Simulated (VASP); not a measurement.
Write the native input for VASP 6.6.1 that does the following.

- Task: single point
- Functional: LDA
- Potentials or basis: VASP PAW LDA potentials, release 64 (Sr_sv, O)
- Cutoff: 600 eV
- k mesh: 6 × 6 × 6
- Occupations: gaussian, width 0.02 eV
- Spin: no spin polarisation
- Dipole correction: no
- Further INCAR settings: ALGO = Normal; EDIFF = 1e-06; NBANDS = 15

The structure of SrO lies in POSCAR:

```
SrO
1.0
    0.0000000000      2.5070206759      2.5444779254
    2.5070206759      0.0000000000      2.5444779254
    2.5070206759      2.5070206759      0.0000000000
Sr O
1 1
Direct
    0.0000000000      0.0000000000      0.0000000000
    0.5000000000      0.5000000000      0.5000000000
```

This cell differs from its parent crystal: strained cell.

These files were run (other wordings do the same):

INCAR

```
SYSTEM = SrO
PREC = Accurate
ENCUT = 600
EDIFF = 1E-6
ISMEAR = 0
SIGMA = 0.02
LREAL = .False.
LASPH = .True.
NELM = 120
ALGO = Normal
ISIF = 2
LWAVE = .False.
LCHARG = .True.
GGA = CA
LELF = .True.
LVHAR = .True.
NBANDS = 15
GGA_COMPAT = .False.
```

KPOINTS

```
Automatic mesh
0
Gamma
  6 6 6
  0 0 0
```

Potentials or basis: VASP PAW LDA potentials, release 64 (Sr_sv, O).

The run is started by

```sh
$ cat potpaw_LDA.64/Sr_sv/POTCAR potpaw_LDA.64/O/POTCAR > POTCAR
$ mpirun -np 1 vasp_std > vasp.out
```

Results of the run:

```json
{"Pressure": "2.5 GPa", "Band gap on the k mesh": "3.01 eV (least direct gap 3.03 eV)"}
```

Caveat: the cell differs from its parent crystal (strained cell).

Run time: 19 s on 1 thread of Intel(R) Xeon(R) Processor (Emerald Rapids) (shared host), peak memory 0.16 GiB.
